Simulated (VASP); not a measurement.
# Cr2Ge6Mo (Immm) in VASP: single point with PBE

Aim: the single point of Cr2Ge6Mo with PBE.

Program: VASP 6.6.1. These are calculated values, not measurements. Logs are shortened: lines on timing, memory, paths and dates and some standing lists are left out, and cuts for length are marked.

## (1) The cell of the first run

It takes space group Immm (No. 71, orthorhombic). The conventional cell has a = 3.275 Å, b = 8.144 Å, c = 9.803 Å, α = 90.00°, β = 90.00°, γ = 90.00°. Within 3.5 Å of Cr (site symmetry mm2) lie 10 Ge at 2.64 to 2.76 Å and 3 Cr at 3.27 Å and 1 Mo at 3.27 Å. Within 3.4 Å of Ge (site symmetry m2m) lie 9 Ge at 2.57 to 3.27 Å and 4 Cr at 2.65 Å and 1 Mo at 2.79 Å. Within 3.5 Å of Ge (site symmetry m) lie 9 Ge at 2.63 to 3.34 Å and 3 Cr at 2.64 to 2.76 Å and 2 Mo at 2.68 Å. Mo (site symmetry mmm) has 10 Ge at 2.68 to 2.79 Å and 2 Cr at 3.27 Å and 2 Mo at 3.27 Å within 3.5 Å.

## (2) Single point, PBE

File INCAR:

```
SYSTEM = Cr2Ge6Mo
PREC = Accurate ; ENCUT = 500
EDIFF = 1E-6 ; ISMEAR = 0
SIGMA = 0.2 ; LREAL = .False.
LASPH = .True. ; NELM = 120
ALGO = Normal ; ISIF = 2
LWAVE = .False. ; LCHARG = .False.
GGA = PE ; NBANDS = 71
GGA_COMPAT = .False.
```

File KPOINTS:

```
Automatic mesh
0
Gamma
  8 8 8
  0 0 0
```

File POSCAR:

```
Cr2Ge6Mo
1.0
   -3.2745890440      0.0000000000      0.0000000000
   -1.6372945220     -4.0718964658      4.9012795534
   -1.6372945220      4.0718964658      4.9012795534
Cr Ge Mo
2 6 1
Direct
    0.6665773973      0.3334226027      0.3334226027
    0.3334226027      0.6665773973      0.6665773973
    0.0000000000      0.6579465538      0.3420534462
    0.6705587073      0.9908171458      0.6680654397
    0.3294412927      0.3319345603      0.0091828542
    0.0000000000      0.3420534462      0.6579465538
    0.6705587073      0.6680654397      0.9908171458
    0.3294412927      0.0091828542      0.3319345603
    1.0000000000      1.0000000000      0.0000000000
```

Potentials or basis: VASP PAW PBE potentials, release 64 (Cr_pv, Ge_d, Mo_sv).

On the command line:

```bash
$ cat potpaw_PBE.64/Cr_pv/POTCAR potpaw_PBE.64/Ge_d/POTCAR potpaw_PBE.64/Mo_sv/POTCAR > POTCAR
$ mpirun -np 1 vasp_std > vasp.out
```

OUTCAR:

```text
SYSTEM = Cr2Ge6Mo
   PREC = Accurate
   ENCUT = 500
   EDIFF = 1E-6
   ISMEAR = 0
   LREAL = .False.
   LASPH = .True.
   NELM = 120
   ISIF = 2
   GGA = PE

 ion  position               nearest neighbor table
   1  0.667  0.333  0.333-   5 2.64   8 2.64   5 2.64   8 2.64   6 2.65   3 2.65   3 2.65   6 2.65
                             7 2.76   4 2.76   9 3.27
   2  0.333  0.667  0.667-   4 2.64   7 2.64   4 2.64   7 2.64   6 2.65   6 2.65   3 2.65   3 2.65
                             5 2.76   8 2.76   9 3.27
   3  0.000  0.658  0.342-   6 2.57   1 2.65   2 2.65   1 2.65   2 2.65   8 2.76   7 2.76   7 2.76
                             8 2.76   9 2.79
   4  0.671  0.991  0.668-   7 2.63   2 2.64   2 2.64   8 2.68   8 2.68   9 2.68   9 2.68   1 2.76
                             6 2.76   6 2.76
   5  0.329  0.332  0.009-   8 2.63   1 2.64   1 2.64   7 2.68   7 2.68   9 2.68   9 2.68   2 2.76
                             6 2.76   6 2.76
   6  0.000  0.342  0.658-   3 2.57   1 2.65   2 2.65   1 2.65   2 2.65   5 2.76   4 2.76   4 2.76
                             5 2.76   9 2.79
   7  0.671  0.668  0.991-   4 2.63   2 2.64   2 2.64   5 2.68   5 2.68   9 2.68   9 2.68   1 2.76
                             3 2.76   3 2.76
   8  0.329  0.009  0.332-   5 2.63   1 2.64   1 2.64   4 2.68   4 2.68   9 2.68   9 2.68   2 2.76
                             3 2.76   3 2.76
   9  0.000  0.000  0.000-   4 2.68   5 2.68   7 2.68   8 2.68   4 2.68   7 2.68   5 2.68   8 2.68
                             3 2.79   6 2.79   1 3.27   2 3.27

  LATTYP: Found a body centered orthorhombic cell.
 ALAT       =     3.2745890440
 B/A-ratio  =     2.4869664016
 C/A-ratio  =     2.9935234544

  Lattice vectors:

 A1 = (   1.6372945220,   4.0718964658,  -4.9012795534)
 A2 = (  -1.6372945220,  -4.0718964658,  -4.9012795534)
 A3 = (  -1.6372945220,   4.0718964658,   4.9012795534)

Analysis of symmetry for initial positions (statically):
=====================================================================
 Subroutine PRICEL returns:
 Original cell was already a primitive cell.

 Routine SETGRP: Setting up the symmetry group for a
 body centered orthorhombic supercell.

 Subroutine GETGRP returns: Found  8 space group operations
 (whereof  8 operations were pure point group operations)
 out of a pool of  8 trial point group operations.

The static configuration has the point symmetry D_2h.

Analysis of symmetry for dynamics (positions and initial velocities):
=====================================================================
 Subroutine PRICEL returns:
 Original cell was already a primitive cell.

 Routine SETGRP: Setting up the symmetry group for a
 body centered orthorhombic supercell.

[... 129 lines left out ...]
   NELECT =     122.0000    total number of electrons
   NUPDOWN=      -1.0000    fix difference up-down
   EMIN   =  10.00;   EMAX   =-10.00  energy-range for DOS
   EFERMI =   0.00;   METHOD = LEGACY
   ISMEAR =     0;   SIGMA  =   0.20  broadening in eV -4-tet -1-fermi 0-gaus
   EFERMI_NEDOS =   21; number of points for ismear=-14 and -15
   IALGO  =     38    algorithm
   IMIX   =      4    mixing-type and parameters
     AMIX     =   0.40;   BMIX     =  1.00
     AMIX_MAG =   1.60;   BMIX_MAG =  1.00
  volume/ion in A,a.u.               =      14.52        98.00
  Fermi-wavevector in a.u.,A,eV,Ry     =   1.599916  3.023402 34.827246  2.559730
  Thomas-Fermi vector in A             =   2.697134
   LORBIT       =      0    0 simple, 1 ext, 2 COOP (PROOUT), +10 PAW based schemes
   GGA     = PE    functional components
   LHFCALC =     F    Hartree Fock is set to
   AEXX    =    0.0000 exact exchange contribution
   IVDW    =     0    specifies the selected vdW correction
   LEPSILON=     F    determine dielectric tensor
   LRPA    =     F    only Hartree local field effects (RPA)
 non-spin polarized calculation
 Gauss-broadening in eV      SIGMA  =   0.20
  energy-cutoff  :      500.00
  volume of cell :      130.71
 maximum number of plane-waves:      3351
   NGX = 11   NGY = 23   NGZ = 23

 number of electron     122.0000093 magnetization

 Free energy of the ion-electron system (eV)
  ---------------------------------------------------
  ext. energy  EPLUGINS =         0.00000000
  ---------------------------------------------------
  free energy    TOTEN  =       -57.05533567 eV

  energy without entropy =      -57.00893793  energy(sigma->0) =      -57.03213680

 E-fermi :   9.7867     XC(G=0): -12.7323

 val. band max:        9.7674155875   @ k =  -0.1250   0.5000   0.3750
 cond. band min:       9.7912007360   @ k =   0.0000   0.3750   0.2500
 fundamental gap:      0.0237851484
 Fermi energy:         9.7866869236

 k-point     1 :       0.0000    0.0000    0.0000
  band No.  band energies     occupation
      1     -51.0203      2.00000
      2     -33.1994      2.00000
      3     -33.1877      2.00000
      4     -33.1859      2.00000
      5     -33.1786      2.00000
      6     -33.1047      2.00000
[... 1765 lines left out ...]
     70      12.7680      0.00000
     71      13.3022      0.00000

 [... further k-points ...]

------------------------ aborting loop because EDIFF is reached ----------------------------------------

  FORCE on cell =-STRESS in cart. coord.  units (eV):
  Direction    XX          YY          ZZ          XY          YZ          ZX
  --------------------------------------------------------------------------------------
  -------------------------------------------------------------------------------------
  Total       -0.0418773      0.2011005     -0.0337705      0.0000000      0.0000000      0.0000000
  in kB       -0.5133299      2.4650782     -0.4139574      0.0000000      0.0000000      0.0000000
  external PRESSURE =       0.5125969 kB  Pullay stress =       0.0000000 kB

 VOLUME and BASIS-vectors are now :
 -----------------------------------------------------------------------------
  energy-cutoff  :      500.00
  volume of cell :      130.71
      direct lattice vectors                 reciprocal lattice vectors
    -3.274589044  0.000000000  0.000000000    -0.305381832  0.000000000 -0.102014177
    -1.637294522 -4.071896466  4.901279553     0.000000000 -0.122792906  0.102014177
    -1.637294522  4.071896466  4.901279553     0.000000000  0.122792906  0.102014177

 POSITION                                       TOTAL-FORCE (eV/Angst)
 -----------------------------------------------------------------------------------
     -3.27459      0.00000      3.26839         0.000000      0.000000     -0.004844
     -3.27459      0.00000      6.53416        -0.000000      0.000000      0.004844
     -1.63729     -1.28628      4.90128        -0.000000      0.001067      0.000000
     -4.91188     -1.31421      8.13065         0.000000     -0.018242     -0.012298
     -1.63729     -1.31421      1.67191         0.000000     -0.018242      0.012298
     -1.63729      1.28628      4.90128        -0.000000     -0.001067      0.000000
     -4.91188      1.31421      8.13065         0.000000      0.018242     -0.012298
     -1.63729      1.31421      1.67191        -0.000000      0.018242      0.012298
      0.00000      0.00000      0.00000        -0.000000      0.000000      0.000000
 -----------------------------------------------------------------------------------
    total drift:                               -0.000000      0.000000      0.000000

  FREE ENERGIE OF THE ION-ELECTRON SYSTEM (eV)
  ---------------------------------------------------
  free  energy   TOTEN  =       -57.0553356702 eV

  energy  without entropy=      -57.0089379303  energy(sigma->0) =      -57.03213680
```

stdout:

```text
POSCAR found type information on POSCAR CrGeMo
 POSCAR found :  3 types and       9 ions
 scaLAPACK will be used
 LDA part: xc-table for (Slater+PW92), standard interpolation
 POSCAR, INCAR and KPOINTS ok, starting setup
 FFT: planning ... GRIDC
 FFT: planning ... GRID_SOFT
 FFT: planning ... GRID
 WAVECAR not read
 entering main loop
```

Wall time 11 min (1 thread of Intel Xeon Platinum 8488C (Sapphire Rapids), shared host); peak memory 0.69 GiB.

What came out:

```
Free energy            : -57.0553 eV
Pressure               : 0.1 GPa
Largest force          : 0.022 eV/Å
Band gap on the k mesh : zero (bands 61 and 62 overlap by 0.40 eV)
```

Forces on the atoms (eV/Å):
```
Cr   0.000  0.000 -0.005
Cr   0.000  0.000  0.005
Ge   0.000  0.001  0.000
Ge   0.000 -0.018 -0.012
Ge   0.000 -0.018  0.012
Ge   0.000 -0.001  0.000
Ge   0.000  0.018 -0.012
Ge   0.000  0.018  0.012
Mo   0.000  0.000  0.000
```

Caveat: the run has no spin polarisation. Spin polarisation is off, so any magnetic state and its effect on volume and gap are missing.
